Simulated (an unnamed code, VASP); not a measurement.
Al5As: VASP beside the unnamed code

INCAR

```
SYSTEM = Al5As
ALGO = Normal
EDIFF = 1E-7
EDIFFG = -0.01
ENCUT = 500
GGA = PE
GGA_COMPAT = .FALSE.
IBRION = 2
ISIF = 3
ISMEAR = 0
LASPH = .TRUE.
LCHARG = .FALSE.
LREAL = .FALSE.
LWAVE = .FALSE.
NELM = 120
NELMIN = 4
NSW = 100
PREC = Accurate
SIGMA = 0.1
```

KPOINTS

```
k-points
0
G
  8 8 6
  0 0 0
```

POSCAR

```
Al5As
1.0
    4.2760460478     -2.4902903147      0.0000000000
    4.2760460478      2.4902903147      0.0000000000
   -2.5941505300      0.0000000000      4.8035665798
Al As
5 1
Direct
    0.0009585138      0.3326140829      0.5034477950
    0.3327298021      0.6672701979      0.5000000000
    0.6673859171      0.9990414862      0.4965522050
    0.8294441773      0.8296938270      0.9920481165
    0.1703061730      0.1705558227      0.0079518835
    0.4991790067      0.5008209933      0.0000000000
```

Input for the unnamed code:

```yaml
crystal:
  lattice:
    - [4.2760460478, -2.4902903147, 0.0]
    - [4.2760460478, 2.4902903147, 0.0]
    - [-2.59415053, 0.0, 4.8035665798]
  atoms:
    - { symbol: Al, position: [0.0009585138, 0.3326140829, 0.503447795] }
    - { symbol: Al, position: [0.3327298021, 0.6672701979, 0.5] }
    - { symbol: Al, position: [0.6673859171, 0.9990414862, 0.496552205] }
    - { symbol: Al, position: [0.8294441773, 0.829693827, 0.9920481165] }
    - { symbol: Al, position: [0.170306173, 0.1705558227, 0.0079518835] }
    - { symbol: As, position: [0.4991790067, 0.5008209933, 0.0] }
basis:
  ecutwfc: 420
kpoints:
  mp_grid: { grid: [8, 8, 6] }
hamiltonian:
  xc: pbe
scf:
  occupations: { method: gaussian, width: 0.1 }
output:
  forces: true
  stress: true
  eigenvalues: true
relax:
  adjacent_minimum: "off"
  f_tol: 0.01
  max_steps: 80
  cell: { stress_tol: 0.05 }
```

Change from the starting cell: species swapped into the Mg5Hg type (C2, No. 5).

Alike in both runs: task relaxation of cell and atoms; functional PBE; k mesh 8 × 8 × 6; occupations gaussian, width 0.1 eV; no spin polarisation.

|  | VASP | unnamed code |
| --- | --- | --- |
| version | VASP 6.6.1 | unnamed code |
| potentials or method | VASP PAW PBE potentials, release 64 (Al, As) | scalar-relativistic, plane waves, PAW |
| plane-wave cutoff (eV) | 500 | 420 |
| valence electrons in the cell | 20 | 30 |

```tsv
	VASP	unnamed code	unnamed code less VASP
gap on the k mesh at the Fermi level, each at its own relaxed structure (eV)	none	none	-
relaxed volume (Å³/atom)	17.20	17.18	-0.024
relaxed length of the cell vector where the two differ most in proportion (Å)	5.298	5.304	+0.0060
```

A gap of «none» marks a metal or a gap that the smearing closes. VASP's potentials hold 20 valence electrons a cell and the unnamed code's 30, so a difference there can come from the potentials and not from the codes.

Noted on VASP's run: too few bands were computed for a metal, which touches its energy and stress.

Cost of the runs:

- unnamed code: 9.5 min of wall time on 1 thread of an Intel Xeon at 2.5 GHz (Skylake/Cascade Lake), started by `dft run input.yaml --threads 1 --pin off --max-ram 2560MiB --backend cpu --events-out ev --progress --plain --runs-dir out`.

Each time is that of a single run on a host shared with other jobs, which can slow it. The unnamed code's time covers its whole relaxation, of 11 steps. The unnamed code was a development build. These times show the scale of the cost.
